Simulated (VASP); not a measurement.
# Mn (Pm-3m) in VASP: further runs, part 2 of 2

VASP 6.6.1. Earlier steps stand in the parts before.

### 3 Single point, PBE

This run uses another cell than the first one, of 12.14 Å³/atom.

The input, INCAR:

```
SYSTEM = Mn
  ALGO = Normal
  EDIFF = 1E-7
  ENCUT = 520
  GGA = PE
  ISIF = 2
  ISMEAR = -1
  LASPH = .True.
  LCHARG = .True.
  LELF = .True.
  LREAL = .False.
  LVHAR = .True.
  LWAVE = .False.
  NBANDS = 12
  NELM = 100
  PREC = Accurate
  SIGMA = 0.06122561905347299
```

The input, KPOINTS:

```
k-points
0
Gamma
  47 47 47
  0 0 0
```

The input, POSCAR:

```
Mn
1.0
    2.2985123335      0.0000000000      0.0000000000
    0.0000000000      2.2985123335      0.0000000000
    0.0000000000      0.0000000000      2.2985123335
Mn
1
Direct
    0.0000000000      0.0000000000      0.0000000000
```

Potentials or basis: VASP PAW PBE potentials, release 64 (Mn_pv).

Run with:

```
$ cat potpaw_PBE.64/Mn_pv/POTCAR > POTCAR
$ mpirun -np 1 vasp_std > vasp.out
```

OUTCAR:

```text
SYSTEM = Mn
   EDIFF = 1E-7
   ENCUT = 520
   GGA = PE
   ISIF = 2
   ISMEAR = -1
   LASPH = .True.
   LREAL = .False.
   NELM = 100
   PREC = Accurate

 ion  position               nearest neighbor table
   1  0.000  0.000  0.000-

  LATTYP: Found a simple cubic cell.
 ALAT       =     2.2985123335

  Lattice vectors:

 A1 = (   2.2985123335,   0.0000000000,   0.0000000000)
 A2 = (   0.0000000000,   2.2985123335,   0.0000000000)
 A3 = (   0.0000000000,   0.0000000000,   2.2985123335)

Analysis of symmetry for initial positions (statically):
=====================================================================
 Subroutine PRICEL returns:
 Original cell was already a primitive cell.

 Routine SETGRP: Setting up the symmetry group for a
 simple cubic supercell.

 Subroutine GETGRP returns: Found 48 space group operations
 (whereof 48 operations were pure point group operations)
 out of a pool of 48 trial point group operations.

The static configuration has the point symmetry O_h .

Analysis of symmetry for dynamics (positions and initial velocities):
[... 167 lines left out ...]
      2     -38.5317      2.00000
      3     -38.5317      2.00000
      4       1.2973      2.00000
      5       5.6233      2.00000
      6       5.6233      2.00000
      7      10.8032      0.00000
      8      10.8032      0.00000
      9      10.8032      0.00000
     10      29.3120      0.00000
     11      29.3120      0.00000
     12      29.3120      0.00000
[... 331 lines left out ...]
 k-point    24 :       0.4894    0.0000    0.0000
  band No.  band energies     occupation
      1     -39.3498      2.00000
      2     -38.4597      2.00000
      3     -38.4597      2.00000
      4       5.6163      2.00000
      5       6.3211      2.00000
      6       8.1722      2.00000
      7       9.0464      1.85048
      8       9.0464      1.85047
      9      10.9605      0.00000
     10      15.6619      0.00000
     11      31.4799      0.00000
     12      35.6822      0.00000

 [... further k-points ...]

------------------------ aborting loop because EDIFF is reached ----------------------------------------

  FORCE on cell =-STRESS in cart. coord.  units (eV):
  Direction    XX          YY          ZZ          XY          YZ          ZX
  --------------------------------------------------------------------------------------
  -------------------------------------------------------------------------------------
  Total       -0.2991488     -0.2991488     -0.2991488      0.0000000     -0.0000000      0.0000000
  in kB      -39.4691138    -39.4691138    -39.4691138      0.0000000     -0.0000000      0.0000000
  external PRESSURE =     -39.4691138 kB  Pullay stress =       0.0000000 kB

 VOLUME and BASIS-vectors are now :
 -----------------------------------------------------------------------------
  energy-cutoff  :      520.00
  volume of cell :       12.14
      direct lattice vectors                 reciprocal lattice vectors
     2.298512334  0.000000000  0.000000000     0.435064013  0.000000000  0.000000000
     0.000000000  2.298512334  0.000000000     0.000000000  0.435064013  0.000000000
     0.000000000  0.000000000  2.298512334     0.000000000  0.000000000  0.435064013

 POSITION                                       TOTAL-FORCE (eV/Angst)
 -----------------------------------------------------------------------------------
      0.00000      0.00000      0.00000         0.000000      0.000000      0.000000
 -----------------------------------------------------------------------------------
    total drift:                                0.000000      0.000000     -0.000000

  FREE ENERGIE OF THE ION-ELECTRON SYSTEM (eV)
  ---------------------------------------------------
  free  energy   TOTEN  =        -8.0674045915 eV

  energy  without entropy=       -8.0438726221  energy(sigma->0) =       -8.05563861
```

OSZICAR:

```text
N       E                     dE             d eps       ncg     rms          rms(c)
DAV:   1     0.839309163712E+02    0.83931E+02   -0.78805E+03 63036   0.136E+03
DAV:   2    -0.765293792658E+01   -0.91584E+02   -0.87800E+02 64156   0.317E+02
DAV:   3    -0.920107339817E+01   -0.15481E+01   -0.15420E+01 68040   0.489E+01
DAV:   4    -0.921209254728E+01   -0.11019E-01   -0.11019E-01 67816   0.400E+00
DAV:   5    -0.921225771625E+01   -0.16517E-03   -0.16517E-03 67620   0.490E-01    0.107E+01
DAV:   6    -0.812744302039E+01    0.10848E+01   -0.43325E+00 65692   0.359E+01    0.190E+00
DAV:   7    -0.807263281886E+01    0.54810E-01   -0.20372E-01 65972   0.786E+00    0.924E-01
DAV:   8    -0.806741055506E+01    0.52223E-02   -0.36409E-03 67340   0.755E-01    0.160E-01
DAV:   9    -0.806742268647E+01   -0.12131E-04   -0.55550E-04 66604   0.354E-01    0.209E-02
DAV:  10    -0.806740363664E+01    0.19050E-04   -0.10647E-05 67680   0.506E-02    0.531E-03
DAV:  11    -0.806740429714E+01   -0.66051E-06   -0.14715E-06 68016   0.216E-02    0.611E-04
DAV:  12    -0.806740455510E+01   -0.25796E-06   -0.23724E-08 36832   0.210E-03    0.108E-04
DAV:  13    -0.806740459149E+01   -0.36386E-07   -0.15472E-09 32288   0.552E-04
   1 F= -.80674046E+01 E0= -.80556386E+01  d E =-.235320E-01
```

It took 8.7 min on 1 thread of Oxide Virtual Turin-like, shared host; peak memory 0.41 GiB.

Results:

```yaml
Free_energy: -8.0674 eV
Pressure: -3.9 GPa
Band_gap_on_the_k_mesh: zero (an odd number of electrons rules out a gap without spin polarisation)
```

Caveat: the cell stands under tension; the run has no spin polarisation. Spin polarisation is off, so any magnetic state and its effect on volume and gap are missing.

### 4 Single point, PBE

This run uses another cell than the first one, of 12.38 Å³/atom.

The input, INCAR:

```
PREC     = Accurate       # precision mode
ENCUT    = 520            # plane-wave cutoff, eV
EDIFF    = 1E-6           # SCF threshold, eV
ISMEAR   = -1             # smearing method
SIGMA    = 0.06122561905347299 # smearing width, eV
LREAL    = F              # projectors in reciprocal space
LASPH    = T              # aspherical terms in the spheres
NELM     = 100            # most SCF steps
ALGO     = Normal         # electronic algorithm
ISIF     = 2              # what is computed and relaxed
LWAVE    = F              # write WAVECAR
LCHARG   = F              # write CHGCAR
GGA      = PE             # functional
NBANDS   = 12             # bands
```

The input, KPOINTS:

```
regular mesh
0
Gamma
  47 47 47
```

The input, POSCAR:

```
Mn
1.0
    2.3134381565      0.0000000000      0.0000000000
    0.0000000000      2.3134381565      0.0000000000
    0.0000000000      0.0000000000      2.3134381565
Mn
1
Direct
    0.0000000000      0.0000000000      0.0000000000
```

Run with:

```
$ cat potpaw_PBE.64/Mn_pv/POTCAR > POTCAR
$ mpirun -np 1 vasp_std > vasp.out
```

Run time: 8.5 min. Hardware: 1 thread of Oxide Virtual Turin-like, shared host; peak memory 0.41 GiB.

Results (log left out):

```
Free energy            : -8.0589 eV
Pressure               : -7.6 GPa
Band gap on the k mesh : zero (an odd number of electrons rules out a gap without spin polarisation)
```

Levels at points of the mesh, in eV from the Fermi level:
```csv
k point,band 5,band 6,band 7,band 8,band 9,band 10
"(0.00, 0.00, 0.00)",-3.49,-3.49,1.56,1.56,1.56,19.87
```

Caveat: the cell stands under tension; the run has no spin polarisation. Spin polarisation is off, so any magnetic state and its effect on volume and gap are missing.

### 5 Overview

| cell | gap on the mesh (eV) | pressure (GPa) |
| --- | --- | --- |
| a = 2.283 Å, 1 atom | none | 0.2 |
| a = 2.299 Å, 1 atom | none | -3.9 |
| a = 2.313 Å, 1 atom | none | -7.6 |

Alike in all rows: task single point; level PBE; potentials or basis VASP PAW PBE potentials, release 64 (Mn_pv); no spin polarisation; k mesh 47 × 47 × 47; cutoff (eV) 520; smearing fermi-dirac 0.0612256 eV.

Caveats: the run has no spin polarisation; the cell stands under tension (at least some runs).

Total energies depend on the potentials used, so only differences within one code and one set of settings carry meaning.
